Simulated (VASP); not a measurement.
Wanted: the native input for a VASP 6.6.1 run.

| Item | Value |
| --- | --- |
| Task | single point |
| Functional | PBE |
| Potentials or basis | VASP PAW PBE potentials, release 64 (Cs_sv, Tl_d, Au) |
| Cutoff | 520 eV |
| k mesh | 6 × 6 × 6 |
| Occupations | gaussian, width 0.1 eV |
| Spin | no spin polarisation |
| Dipole correction | no |
| Further INCAR settings | ALGO = Fast; EDIFF = 1e-07; NBANDS = 50 |

The structure of CsTl3Au3 lies in POSCAR:

```
CsTl3Au3
1.0
    6.2771151674      0.0000000000      0.0000000000
    0.0000000000      6.2771151674      0.0000000000
    0.0000000000      0.0000000000      6.2771151674
Cs Tl Au
1 3 3
Direct
    0.5000000000      0.5000000000      0.5000000000
    0.0000000000      0.5000000000      0.5000000000
    0.5000000000      0.5000000000      0.0000000000
    0.5000000000      0.0000000000      0.5000000000
    0.0000000000      0.5000000000      0.0000000000
    0.5000000000      0.0000000000      0.0000000000
    0.0000000000      0.0000000000      0.5000000000
```

The cell was generated, and may not be a known phase.

The input as run:

INCAR

```
SYSTEM = CsTl3Au3
  PREC = Accurate
  ENCUT = 520
  EDIFF = 1E-7
  ISMEAR = 0
  SIGMA = 0.1
  LREAL = .False.
  LASPH = .True.
  NELM = 80
  ALGO = Fast
  ISIF = 2
  LWAVE = .False.
  LCHARG = .False.
  GGA = PE
  NBANDS = 50
```

KPOINTS

```
regular mesh
0
Gamma
  6 6 6
  0 0 0
```

Potentials or basis: VASP PAW PBE potentials, release 64 (Cs_sv, Tl_d, Au).

Launch:

```sh
$ cat potpaw_PBE.64/Cs_sv/POTCAR potpaw_PBE.64/Tl_d/POTCAR potpaw_PBE.64/Au/POTCAR > POTCAR
$ mpirun -np 1 vasp_std > vasp.out
```

Results of the run:

- Pressure: 0.0 GPa
- Band gap on the k mesh: zero (an odd number of electrons rules out a gap without spin polarisation)

Caveat: spin-orbit coupling is left out, which moves the levels of the heavy elements.

Wall time 3.4 min on 1 thread of Intel(R) Xeon(R) Platinum 8259CL CPU @ 2.50GHz (Skylake/Cascade Lake) (shared host), peak memory 0.46 GiB.
